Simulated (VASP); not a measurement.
# InGa7Ag8S16 (P1) in VASP: a series of runs

Aim: see how the results for InGa7Ag8S16 move with the level of theory and the settings. Levels: HSE06, PBEsol. Tasks: single point.

Everything below comes from runs of VASP 6.6.1. Logs are shortened: lines on timing, memory, paths and dates and some standing lists are left out, and cuts for length are marked.

**1. The cell of the first run**

The typed cell holds 64 atoms: a = 11.339 Å, b = 11.339 Å, c = 10.601 Å, α = 90.00°, β = 90.00°, γ = 90.00°.

**2. Single point, HSE06**

POSCAR

```
InGa7Ag8S16
1.0
   11.3386030000     -0.0000180000     -0.0000380000
   -0.0000180000     11.3390430000     -0.0000380000
   -0.0000350000     -0.0000350000     10.6010680000
Ag Ga In S
16 14 2 32
Direct
    0.0027450000      0.9991980000      0.0110650000
    0.0026610000      0.5035240000      0.9987120000
    0.4992700000      0.9984090000      0.9986640000
    0.4984650000      0.5012320000      0.9972600000
    0.9977060000      0.2442080000      0.2515740000
    0.0033000000      0.7525180000      0.2447970000
    0.4987710000      0.2549490000      0.2581610000
    0.5013590000      0.7498760000      0.2513260000
    0.2498050000      0.0013310000      0.7520770000
    0.2534060000      0.4958290000      0.7590310000
    0.7470320000      0.9989880000      0.7444540000
    0.7533820000      0.5067570000      0.7503850000
    0.2530170000      0.2490150000      0.4970900000
    0.2523480000      0.7534170000      0.4991460000
    0.7486950000      0.2482230000      0.4986210000
    0.7481020000      0.7526320000      0.5108040000
    0.0012590000      0.9990400000      0.4982680000
    0.4986410000      0.9987670000      0.4999410000
    0.4980780000      0.5013750000      0.4985870000
    0.2515690000      0.9985950000      0.2491670000
    0.2537780000      0.4986400000      0.2448350000
    0.7462840000      0.9956170000      0.2534730000
    0.7480790000      0.5062340000      0.2492110000
    0.2510830000      0.2492980000      0.9986310000
    0.2509040000      0.7515430000      0.0001170000
    0.7482710000      0.7512220000      0.9982310000
    0.0019700000      0.2433690000      0.7489020000
    0.0038200000      0.7542000000      0.7538150000
    0.4961660000      0.2509250000      0.7447420000
    0.4985750000      0.7508860000      0.7492390000
    0.0009380000      0.5022590000      0.5000120000
    0.7494920000      0.2491380000      0.9997360000
    0.1439620000      0.1252760000      0.1264110000
    0.1432790000      0.6250240000      0.1234980000
    0.6312820000      0.1180200000      0.1353260000
    0.6376840000      0.6254040000      0.1204260000
    0.1119950000      0.1237290000      0.6202320000
    0.1191680000      0.6318190000      0.6360850000
    0.6062190000      0.1247420000      0.6227110000
    0.6057590000      0.6243820000      0.6257400000
    0.3622280000      0.3734100000      0.1213220000
    0.3601100000      0.8736550000      0.1252780000
    0.8654970000      0.3835370000      0.1332440000
    0.8553320000      0.8748390000      0.1248440000
    0.3751220000      0.1064930000      0.3741580000
    0.3733300000      0.6091570000      0.3731350000
    0.8725320000      0.1056290000      0.3751940000
    0.8671170000      0.6218260000      0.3690540000
    0.1316130000      0.3843750000      0.3641170000
    0.1251570000      0.8901550000      0.3725970000
    0.6263640000      0.3943300000      0.3760540000
    0.6232780000      0.8870690000      0.3792830000
    0.1225040000      0.3555690000      0.8756110000
    0.1258350000      0.8628640000      0.8794680000
    0.6176920000      0.3653780000      0.8632800000
    0.6239220000      0.8595200000      0.8723380000
    0.3872790000      0.3758620000      0.6213530000
    0.3897000000      0.8760860000      0.6259490000
    0.8846880000      0.3662560000      0.6327820000
    0.8943090000      0.8747060000      0.6254530000
    0.3756500000      0.1408680000      0.8735950000
    0.3744570000      0.6432910000      0.8750440000
    0.8819470000      0.1278200000      0.8689790000
    0.8763360000      0.6439860000      0.8752170000
```

INCAR.step1

```
PREC = Accurate
ENCUT = 400
EDIFF = 1E-5
ISMEAR = -1
SIGMA = 0.05
LREAL = Auto
LASPH = T
NELM = 120
ALGO = Normal
ISIF = 2
LWAVE = T
LCHARG = F
GGA = PE
ISYM = -1
NBANDS = 326
GGA_COMPAT = F
KPAR = 1
```

INCAR.step2

```
PREC = Accurate
ENCUT = 400
EDIFF = 1E-6
ISMEAR = -1
SIGMA = 0.05
LREAL = Auto
LASPH = T
NELM = 120
ALGO = Normal
ISIF = 2
LWAVE = F
LCHARG = F
GGA = PE
LHFCALC = T
HFSCREEN = 0.2079
PRECFOCK = Fast
ISTART = 1
ISYM = -1
NBANDS = 326
GGA_COMPAT = F
KPAR = 1
```

KPOINTS

```
explicit points
1
Reciprocal
  0.25000000   0.25000000   0.25000000 1
```

Potentials or basis: VASP PAW PBE potentials, release 64 (Ag, Ga_d, In_d, S).

Run with:

```sh
cat potpaw_PBE.64/Ag/POTCAR potpaw_PBE.64/Ga_d/POTCAR potpaw_PBE.64/In_d/POTCAR potpaw_PBE.64/S/POTCAR > POTCAR
cp INCAR.step1 INCAR
mpirun -np 4 vasp_std > vasp.out
cp INCAR.step2 INCAR
mpirun -np 4 vasp_std > vasp.out
```

OUTCAR:

```text
PREC = Accurate
   ENCUT = 400
   EDIFF = 1E-6
   ISMEAR = -1
   LREAL = Auto
   LASPH = T
   NELM = 120
   ISIF = 2
   GGA = PE
   LHFCALC = T
   HFSCREEN = 0.2079
   PRECFOCK = Fast
   ISTART = 1
   ISYM = -1

 ion  position               nearest neighbor table
   1  0.003  0.999  0.011-  33 2.47  44 2.50  63 2.50  54 2.51
   2  0.003  0.504  0.999-  34 2.49  64 2.51  43 2.51  53 2.52
   3  0.499  0.998  0.999-  35 2.49  56 2.50  42 2.51  61 2.52
   4  0.498  0.501  0.997-  36 2.49  41 2.49  55 2.49  62 2.50
   5  0.998  0.244  0.252-  47 2.49  49 2.50  43 2.51  33 2.52
   6  0.003  0.753  0.245-  50 2.49  34 2.50  48 2.51  44 2.52
[... 56 lines left out ...]
  63  0.882  0.128  0.869-  27 2.28  32 2.46  11 2.49   1 2.50
  64  0.876  0.644  0.875-  26 2.30  28 2.30  12 2.47   2 2.51

IMPORTANT INFORMATION: All symmetrisations will be switched off!
NOSYMM: (Re-)initialisation of all symmetry stuff for point group C_1.

----------------------------------------------------------------------------------------

                                     Primitive cell

  volume of cell :    1362.9677

  direct lattice vectors                    reciprocal lattice vectors
    11.338603000 -0.000018000 -0.000038000     0.088194286  0.000000140  0.000000291
    -0.000018000 11.339043000 -0.000038000     0.000000140  0.088190864  0.000000291
    -0.000035000 -0.000035000 10.601068000     0.000000316  0.000000316  0.094330118

  length of vectors
    11.338603000 11.339043000 10.601068000     0.088194286  0.088190864  0.094330118

  position of ions in fractional coordinates (direct lattice)
     0.002745000  0.999198000  0.011065000
     0.002661000  0.503524000  0.998712000
     0.499270000  0.998409000  0.998664000
     0.498465000  0.501232000  0.997260000
     0.997706000  0.244208000  0.251574000
     0.003300000  0.752518000  0.244797000
[... 56 lines left out ...]
     0.881947000  0.127820000  0.868979000
     0.876336000  0.643986000  0.875217000

  ion indices of the primitive-cell ions
   primitive index   ion index
                 1           1
                 2           2
                 3           3
                 4           4
                 5           5
                 6           6
[... 56 lines left out ...]
                63          63
                64          64

----------------------------------------------------------------------------------------

 KPOINTS: explicit points

Read explicit list of k-points.

 Found      1 k-points:

 Following reciprocal coordinates:
            Coordinates               Weight
  0.250000  0.250000  0.250000      1.000000
   k-points           NKPTS =      1   k-points in BZ     NKDIM =      1   number of bands    NBANDS=    328
   number of dos      NEDOS =    301   number of ions     NIONS =     64
   total plane-waves  NPLWV = 448000
   dimension x,y,z NGX =    80 NGY =   80 NGZ =   70
   dimension x,y,z NGXF=   160 NGYF=  160 NGZF=  140
   ions per type =              16  14   2  32
   NGX,Y,Z   is equivalent  to a cutoff of  11.73, 11.73, 10.98 a.u.
   NGXF,Y,Z  is equivalent  to a cutoff of  23.46, 23.46, 21.95 a.u.
 SYSTEM =  unknown system
   PREC   = accura    normal or accurate (medium, high low for compatibility)
   ISTART =      1    job   : 0-new  1-cont  2-samecut
   ICHARG =      0    charge: 1-file 2-atom 10-const
   ISPIN  =      1    spin polarized calculation?
   LNONCOLLINEAR =      F non collinear calculations
   LSORBIT =      F    spin-orbit coupling
   LASPH  =      T    aspherical Exc in radial PAW
   ENCUT  =  400.0 eV  29.40 Ry    5.42 a.u.  18.49 18.49 17.29*2*pi/ulx,y,z
   NELM   =    120;   NELMIN=  2; NELMDL=  0     # of ELM steps
   EDIFF  = 0.1E-05   stopping-criterion for ELM
   LREAL  =      T    real-space projection
   EDIFFG = 0.1E-04   stopping-criterion for IOM
   NSW    =      0    number of steps for IOM
   IBRION =     -1    ionic relax: 0-MD 1-quasi-New 2-CG
   NFREE  =      0    steps in history (QN), initial steepest desc. (CG)
   ISIF   =      2    stress and relaxation
   ISYM   =     -1    0-nonsym 1-usesym 2-fastsym
   POTIM  = 0.5000    time-step for ionic-motion
   TEBEG  =    0.0;   TEEND  =   0.0 temperature during run
   PSTRESS=    0.0 pullay stress
   NELECT =     576.0000    total number of electrons
   NUPDOWN=      -1.0000    fix difference up-down
   EMIN   =  10.00;   EMAX   =-10.00  energy-range for DOS
   EFERMI =   0.00;   METHOD = LEGACY
   ISMEAR =    -1;   SIGMA  =   0.05  broadening in eV -4-tet -1-fermi 0-gaus
   EFERMI_NEDOS =   21; number of points for ismear=-14 and -15
   IALGO  =     38    algorithm
   IMIX   =      1    mixing-type and parameters
     AMIX     =   0.40;   BMIX     =  1.00
     AMIX_MAG =   1.60;   BMIX_MAG =  1.00
  volume/ion in A,a.u.               =      21.30       143.72
  Fermi-wavevector in a.u.,A,eV,Ry     =   1.228534  2.321592 20.535212  1.509295
  Thomas-Fermi vector in A             =   2.363456
   LORBIT       =      0    0 simple, 1 ext, 2 COOP (PROOUT), +10 PAW based schemes
   GGA     = PE    functional components
   LHFCALC =     T    Hartree Fock is set to
   PRECFOCK=fast      Normal, Fast or Accurate (Low or Medium for compatibility)
   ENCUT4O =  -1.0   cutoff for four orbital integrals eV
   NKREDX  =     1    reduce k-point grid by
   NKREDY  =     1    reduce k-point grid by
   NKREDZ  =     1    reduce k-point grid by
   AEXX    =    0.2500 exact exchange contribution
   HFSCREEN=    0.2079 screening length (either q_TF or 0.3 A-1)
   HFSCREENC=   0.2079 screening length for correlation (either q_TF or 0.3 A-1)
   ENCUTFOCK=  -1.0 apply spherical cutoff to Coloumb kernel
   IVDW    =     0    specifies the selected vdW correction
   LEPSILON=     F    determine dielectric tensor
   LRPA    =     F    only Hartree local field effects (RPA)
 non-spin polarized calculation
  energy-cutoff  :      400.00
  volume of cell :     1362.97
 maximum number of plane-waves:     24772
 NGX is ok and might be reduce to    80
  NGX = 40; NGY = 40; NGZ = 36

 number of electron     576.0000015 magnetization

 Free energy of the ion-electron system (eV)
  ---------------------------------------------------
  ext. energy  EPLUGINS =         0.00000000
  ---------------------------------------------------
  free energy    TOTEN  =      -304.18450682 eV

  energy without entropy =     -304.18450682  energy(sigma->0) =     -304.18450682

 E-fermi :   4.7576     XC(G=0):  -8.0511

 val. band max:        3.5072141303   @ k =   0.2500   0.2500   0.2500
 cond. band min:       6.5055522984   @ k =   0.2500   0.2500   0.2500
 fundamental gap:      2.9983381682
 Fermi energy:         4.7576235084

 k-point     1 :       0.2500    0.2500    0.2500
  band No.  band energies     occupation
      1     -13.7008      2.00000
      2     -13.6998      2.00000
      3     -13.6966      2.00000
      4     -13.6958      2.00000
      5     -13.6946      2.00000
      6     -13.6936      2.00000
[... 292 lines left out ...]
    299       7.7336      0.00000
    300       7.7854      0.00000
 [bands above 300 left out]

------------------------ aborting loop because EDIFF is reached ----------------------------------------

  FORCE on cell =-STRESS in cart. coord.  units (eV):
  Direction    XX          YY          ZZ          XY          YZ          ZX
  --------------------------------------------------------------------------------------
  -------------------------------------------------------------------------------------
  Total       17.2903135     17.3119908     13.4311498     -0.0491768      0.1017911     -0.0061283
  in kB       20.3248748     20.3503565     15.7884030     -0.0578076      0.1196561     -0.0072038
  external PRESSURE =      18.8212114 kB  Pullay stress =       0.0000000 kB

 VOLUME and BASIS-vectors are now :
 -----------------------------------------------------------------------------
  energy-cutoff  :      400.00
  volume of cell :     1362.97
      direct lattice vectors                 reciprocal lattice vectors
    11.338603000 -0.000018000 -0.000038000     0.088194286  0.000000140  0.000000291
    -0.000018000 11.339043000 -0.000038000     0.000000140  0.088190864  0.000000291
    -0.000035000 -0.000035000 10.601068000     0.000000316  0.000000316  0.094330118

 POSITION                                       TOTAL-FORCE (eV/Angst)
 -----------------------------------------------------------------------------------
      0.03111     11.32995      0.11726        -0.012506     -0.006110      0.004676
      0.03013      5.70945     10.58739        -0.007003     -0.015316     -0.021725
      5.66097     11.32096     10.58685        -0.012205     -0.002334     -0.020436
      5.65185      5.68345     10.57198        -0.001804     -0.004532      0.000044
     11.31258      2.76906      2.66691        -0.021303     -0.017263     -0.012459
      0.03740      8.53283      2.59508        -0.006684     -0.011658     -0.019189
[... 56 lines left out ...]
     10.00001      1.44931      9.21207         0.015373      0.401300      0.007693
      9.93638      7.30214      9.27818         0.006887      0.402474      0.015308
 -----------------------------------------------------------------------------------
    total drift:                                0.002097     -0.003274     -0.000514

  FREE ENERGIE OF THE ION-ELECTRON SYSTEM (eV)
  ---------------------------------------------------
  free  energy   TOTEN  =      -304.1845068167 eV

  energy  without entropy=     -304.1845068167  energy(sigma->0) =     -304.18450682
```

Run time: 31 min. Hardware: 4 MPI ranks of Intel Xeon Platinum 8259CL at 2.50GHz (Skylake/Cascade Lake), shared host; peak memory 0.83 GiB.

What came out:

```yaml
Free_energy: -304.1845 eV
Pressure: 1.9 GPa
Largest_force: 0.420 eV/Å
Band_gap_on_the_k_mesh: 3.00 eV
```

Forces on the atoms (eV/Å):
```
Ag  -0.013 -0.006  0.005
Ag  -0.007 -0.015 -0.022
Ag  -0.012 -0.002 -0.020
Ag  -0.002 -0.005  0.000
Ag  -0.021 -0.017 -0.012
Ag  -0.007 -0.012 -0.019
Ag  -0.012  0.003 -0.005
Ag  -0.004 -0.008 -0.008
Ag  -0.016 -0.008 -0.013
Ag  -0.013 -0.023 -0.007
Ag  -0.014 -0.005 -0.016
Ag   0.000 -0.003 -0.012
Ag  -0.019 -0.006 -0.002
Ag  -0.012 -0.018 -0.028
Ag  -0.011  0.001 -0.022
Ag  -0.004 -0.007  0.008
Ga  -0.010 -0.010  0.007
Ga  -0.009 -0.005 -0.005
Ga  -0.003 -0.009  0.003
Ga  -0.002  0.004  0.000
Ga  -0.019 -0.016  0.003
Ga  -0.017 -0.006 -0.005
Ga   0.004  0.005  0.001
Ga  -0.007 -0.010  0.006
Ga  -0.006 -0.005 -0.003
Ga  -0.007 -0.007  0.002
Ga  -0.021 -0.014 -0.001
Ga   0.003 -0.001 -0.004
Ga   0.004  0.004 -0.001
Ga  -0.014 -0.009 -0.001
In  -0.007 -0.016 -0.007
In  -0.008 -0.005 -0.013
S    0.406  0.017 -0.006
S    0.406 -0.006  0.011
S    0.405  0.002  0.020
S    0.404  0.011  0.004
S   -0.391  0.012  0.001
S   -0.396  0.015  0.012
S   -0.392  0.017  0.009
S   -0.398 -0.001 -0.005
S   -0.383  0.003 -0.009
S   -0.387  0.012  0.010
S   -0.399  0.014  0.006
S   -0.402  0.000  0.005
S    0.014 -0.402  0.000
S    0.016 -0.391  0.004
S    0.016 -0.395  0.012
S    0.009 -0.382  0.007
S    0.020  0.419  0.003
S    0.006  0.398  0.012
S    0.011  0.408  0.003
S    0.009  0.394  0.006
S    0.012 -0.397  0.005
S    0.010 -0.387  0.006
S    0.009 -0.406  0.001
S    0.021 -0.388  0.010
S    0.394  0.018 -0.005
S    0.403  0.004  0.015
S    0.414  0.001  0.020
S    0.416  0.016  0.006
S    0.007  0.408  0.004
S    0.006  0.415  0.002
S    0.015  0.401  0.008
S    0.007  0.402  0.015
```

Caveat: the PAW data sets were made with another functional, which shifts forces and pressure a little; spin-orbit coupling is left out, which moves the levels of the heavy elements; a shifted mesh leaves out Γ, where band edges can lie. A k mesh can miss the band edges.

(Continued in part 2 of 2.)
